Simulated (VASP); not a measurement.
# Ti (P6_3/mmc) in VASP: notebook

Runs on Ti. Level: LDA. Tasks: relaxation of cell and atoms.

Everything below comes from runs of VASP 6.6.1. Logs are shortened: lines on timing, memory, paths and dates and some standing lists are left out, and cuts for length are marked.

## (1) The cell of the first run

The structure is hexagonal, space group P6_3/mmc (No. 194). Conventional cell: a = 2.866 Å, b = 2.866 Å, c = 4.528 Å, α = 90.00°, β = 90.00°, γ = 120.00°. Within 3.7 Å of Ti (site symmetry -6m2) lie 12 Ti at 2.80 to 2.87 Å.

## (2) Relaxation of cell and atoms, LDA

File INCAR:

```
SYSTEM = Ti
PREC = Accurate
ENCUT = 600
EDIFF = 1E-6
ISMEAR = -1
SIGMA = 0.15
LREAL = .FALSE.
LASPH = .TRUE.
NELM = 100
ALGO = Fast
ISIF = 3
LWAVE = .FALSE.
LCHARG = .FALSE.
GGA = CA
IBRION = 2
NSW = 80
EDIFFG = -0.001
```

File KPOINTS:

```
regular mesh
0
G
  18 18 8
  0 0 0
```

File POSCAR:

```
Ti
1.0
    2.8657445758      0.0000000000      0.0000000000
   -1.4328722879      2.4818076034      0.0000000000
    0.0000000000      0.0000000000      4.5277281816
Ti
2
Direct
    0.3333333333      0.6666666667      0.2500000000
    0.6666666667      0.3333333333      0.7500000000
```

Potentials or basis: VASP PAW LDA potentials, release 64 (Ti_sv).

Started as:

```sh
> cat potpaw_LDA.64/Ti_sv/POTCAR > POTCAR
> mpirun -np 1 vasp_std > vasp.out
```

OUTCAR:

```text
SYSTEM = Ti
   PREC = Accurate
   ENCUT = 600
   EDIFF = 1E-6
   ISMEAR = -1
   LREAL = .FALSE.
   LASPH = .TRUE.
   NELM = 100
   ISIF = 3
   GGA = CA
   IBRION = 2
   NSW = 80
   EDIFFG = -0.001

 ion  position               nearest neighbor table
   1  0.333  0.667  0.250-   2 2.80   2 2.80   2 2.80   2 2.80   2 2.80   2 2.80
   2  0.667  0.333  0.750-   1 2.80   1 2.80   1 2.80   1 2.80   1 2.80   1 2.80

  LATTYP: Found a hexagonal cell.
 ALAT       =     2.8657445758
 C/A-ratio  =     1.5799482689

  Lattice vectors:

 A1 = (   2.8657445758,   0.0000000000,   0.0000000000)
 A2 = (  -1.4328722879,   2.4818076034,   0.0000000000)
 A3 = (   0.0000000000,   0.0000000000,   4.5277281816)

Analysis of symmetry for initial positions (statically):
=====================================================================
 Subroutine PRICEL returns:
 Original cell was already a primitive cell.

 Routine SETGRP: Setting up the symmetry group for a
 hexagonal supercell.

 Subroutine GETGRP returns: Found 24 space group operations
 (whereof 12 operations were pure point group operations)
 out of a pool of 24 trial point group operations.

The static configuration has the point symmetry D_3d.
 The point group associated with its full space group is D_6h.

Analysis of symmetry for dynamics (positions and initial velocities):
=====================================================================
 Subroutine PRICEL returns:
 Original cell was already a primitive cell.

 Routine SETGRP: Setting up the symmetry group for a
 hexagonal supercell.

 Subroutine GETGRP returns: Found 24 space group operations
 (whereof 12 operations were pure point group operations)
 out of a pool of 24 trial point group operations.

The dynamic configuration has the point symmetry D_3d.
 The point group associated with its full space group is D_6h.

 Subroutine INISYM returns: Found 24 space group operations
 (whereof 12 operations are pure point group operations),
 and found     1 'primitive' translations

----------------------------------------------------------------------------------------

                                     Primitive cell

  volume of cell :      32.2022

  direct lattice vectors                    reciprocal lattice vectors
     2.865744576  0.000000000  0.000000000     0.348949452  0.201466060  0.000000000
[... 103 lines left out ...]
   IALGO  =     68    algorithm
   IMIX   =      4    mixing-type and parameters
     AMIX     =   0.40;   BMIX     =  1.00
     AMIX_MAG =   1.60;   BMIX_MAG =  1.00
  volume/ion in A,a.u.               =      16.10       108.66
  Fermi-wavevector in a.u.,A,eV,Ry     =   1.484283  2.804887 29.974925  2.203095
  Thomas-Fermi vector in A             =   2.597839
   LORBIT       =      0    0 simple, 1 ext, 2 COOP (PROOUT), +10 PAW based schemes
   GGA     = CA    functional components
   LHFCALC =     F    Hartree Fock is set to
   AEXX    =    0.0000 exact exchange contribution
   IVDW    =     0    specifies the selected vdW correction
   LEPSILON=     F    determine dielectric tensor
   LRPA    =     F    only Hartree local field effects (RPA)
 conjugate gradient relaxation of ions
 non-spin polarized calculation
 RMM-DIIS sequential band-by-band and
  energy-cutoff  :      600.00
  volume of cell :       32.20
 maximum number of plane-waves:      1096
 NGX is ok and might be reduce to    24

--------------------------------------- Ionic step        1  -------------------------------------------

 number of electron      24.0000002 magnetization

 Free energy of the ion-electron system (eV)
  ---------------------------------------------------
  ext. energy  EPLUGINS =         0.00000000
  ---------------------------------------------------
  free energy    TOTEN  =       -17.18201428 eV

  energy without entropy =      -17.00337843  energy(sigma->0) =      -17.09269635

------------------------ aborting loop because EDIFF is reached ----------------------------------------

  FORCE on cell =-STRESS in cart. coord.  units (eV):
  Direction    XX          YY          ZZ          XY          YZ          ZX
  --------------------------------------------------------------------------------------
  -------------------------------------------------------------------------------------
  Total        0.0132195      0.0132195      0.1112489      0.0000000      0.0000000     -0.0000000
  in kB        0.6577158      0.6577158      5.5350372      0.0000000      0.0000000     -0.0000000
  external PRESSURE =       2.2834896 kB  Pullay stress =       0.0000000 kB
[... 89 lines left out ...]
  FREE ENERGIE OF THE ION-ELECTRON SYSTEM (eV)
  ---------------------------------------------------
  free  energy   TOTEN  =       -17.1821630767 eV

  energy  without entropy=      -17.0027111385  energy(sigma->0) =      -17.09243711

[... ionic steps 4 to 20 ...]

--------------------------------------- Ionic step       21  -------------------------------------------

 number of electron      24.0000004 magnetization

------------------------ aborting loop because EDIFF is reached ----------------------------------------
[... 67 lines left out ...]
--------------------------------------- Ionic step       23  -------------------------------------------

 number of electron      24.0000004 magnetization

 Free energy of the ion-electron system (eV)
  ---------------------------------------------------
  ext. energy  EPLUGINS =         0.00000000
  ---------------------------------------------------
  free energy    TOTEN  =       -17.18222175 eV

  energy without entropy =      -17.00261262  energy(sigma->0) =      -17.09241718

 E-fermi :   8.8447     XC(G=0): -12.1399

 val. band max:        8.8250072765   @ k =   0.2778   0.2222   0.5000
 cond. band min:       8.8499116856   @ k =   0.1667   0.0000   0.1250
 fundamental gap:      0.0249044091
 Fermi energy:         8.8446706303

 k-point     1 :       0.0000    0.0000    0.0000
  band No.  band energies     occupation
      1     -47.1415      2.00000
      2     -46.9487      2.00000
      3     -24.2006      2.00000
      4     -23.3916      2.00000
      5     -23.3916      2.00000
      6     -23.2778      2.00000
[... 433 lines left out ...]
      3     -23.9804      2.00000
      4     -23.8257      2.00000
      5     -23.8004      2.00000
      6     -23.6103      2.00000
[... 8 lines left out ...]
     15      10.1513      0.00033
     16      12.2927      0.00000

 [... further k-points ...]
[... 5 lines left out ...]
  --------------------------------------------------------------------------------------
  -------------------------------------------------------------------------------------
  Total       -0.0001932     -0.0001932      0.0006490      0.0000000     -0.0000000      0.0000000
  in kB       -0.0095914     -0.0095914      0.0322184      0.0000000     -0.0000000      0.0000000
  external PRESSURE =       0.0043452 kB  Pullay stress =       0.0000000 kB
[... 17 lines left out ...]
  FREE ENERGIE OF THE ION-ELECTRON SYSTEM (eV)
  ---------------------------------------------------
  free  energy   TOTEN  =       -17.1822217460 eV

  energy  without entropy=      -17.0026126215  energy(sigma->0) =      -17.09241718

 reached required accuracy - stopping structural energy minimisation
```

CONTCAR:

```text
Ti
   1.00000000000000
     2.8633434710453232   -0.0000000000000000    0.0000000000000000
    -1.4316717355226616    2.4797281856853033   -0.0000000000000000
     0.0000000000000000    0.0000000000000000    4.5451162513316703
  Ti
     2
Direct
     0.3333333332999970    0.6666666667000030    0.2500000000000000
     0.6666666667000030    0.3333333332999970    0.7500000000000000

  0.00000000E+00  0.00000000E+00  0.00000000E+00
  0.00000000E+00  0.00000000E+00  0.00000000E+00
```

Wall time 10 min (1 thread of AMD EPYC 9R45 (Zen 5), shared host); peak memory 0.2 GiB.

What came out:

```yaml
Free_energy: -17.1822 eV
Relaxed_volume: 16.14 Å³/atom
Relaxed_cell: a = 2.863 Å, b = 2.863 Å, c = 4.545 Å, α = 90.00°, β = 90.00°, γ = 120.00°
Space_group_after_relaxing_to_0.1_Å: P6_3/mmc (No. 194)
Energy_gained_by_relaxing: 0.1 meV/atom
Ionic_steps: 23
Pressure_after_relaxing: 0.0 GPa
Band_gap_on_the_k_mesh: zero (bands 12 and 13 overlap by 1.10 eV)
```

Step by step:
```
step  energy change (eV)  largest force (eV/Å)  pressure (GPa)  volume (Å³)
   1              0.0000                0.0000            0.23        32.20
   2             -0.0001                0.0000           -0.28        32.31
   3             -0.0001                0.0000           -0.20        32.29
   4             -0.0001                0.0000           -0.04        32.28
   5             -0.0001                0.0000           -0.01        32.29
   6             -0.0002                0.0000           -0.06        32.27
   7             -0.0002                0.0000            0.05        32.25
   8             -0.0002                0.0000            0.07        32.25
   9             -0.0002                0.0000            0.05        32.26
  10             -0.0002                0.0000           -0.02        32.26
  11             -0.0002                0.0000            0.04        32.26
  12             -0.0002                0.0000           -0.01        32.28
  13             -0.0002                0.0000            0.02        32.28
  14             -0.0002                0.0000           -0.08        32.28
  15             -0.0002                0.0000           -0.03        32.28
  16             -0.0002                0.0000           -0.06        32.26
  17             -0.0002                0.0000            0.12        32.21
  18             -0.0002                0.0000            0.13        32.25
  19             -0.0002                0.0000            0.13        32.26
  20             -0.0002                0.0000            0.03        32.26
  21             -0.0002                0.0000            0.04        32.26
  22             -0.0002                0.0000            0.04        32.26
  23             -0.0002                0.0000            0.00        32.27
```

Final structure:
```xyz
2
Lattice="2.8633 0.0000 0.0000 -1.4317 2.4797 0.0000 0.0000 0.0000 4.5451" Properties=species:S:1:pos:R:3 pbc="T T T"
Ti    0.0000    1.6532    1.1363
Ti    1.4317    0.8266    3.4088
```

Levels at points of the mesh, in eV from the Fermi level:
| k point | band 9 | band 10 | band 11 | band 12 | band 13 | band 14 | band 15 | band 16 |
| --- | --- | --- | --- | --- | --- | --- | --- | --- |
| (0.00, 0.00, 0.00) | -6.24 | -2.81 | 0.83 | 0.83 | 0.97 | 1.14 | 1.38 | 1.38 |
| (0.50, 0.00, 0.00) | -2.37 | -2.34 | -1.99 | -0.40 | 0.52 | 0.73 | 1.33 | 3.71 |
| (0.00, 0.00, 0.50) | -4.29 | -4.29 | 0.14 | 0.14 | 0.73 | 0.73 | 0.73 | 0.73 |
| (0.50, 0.00, 0.50) | -2.69 | -2.69 | -0.87 | -0.87 | 1.67 | 1.67 | 1.90 | 1.90 |

(Part 1 of 2 ends here.)

The gap in the log of VASP goes by the Fermi energy; the results here count the filled bands.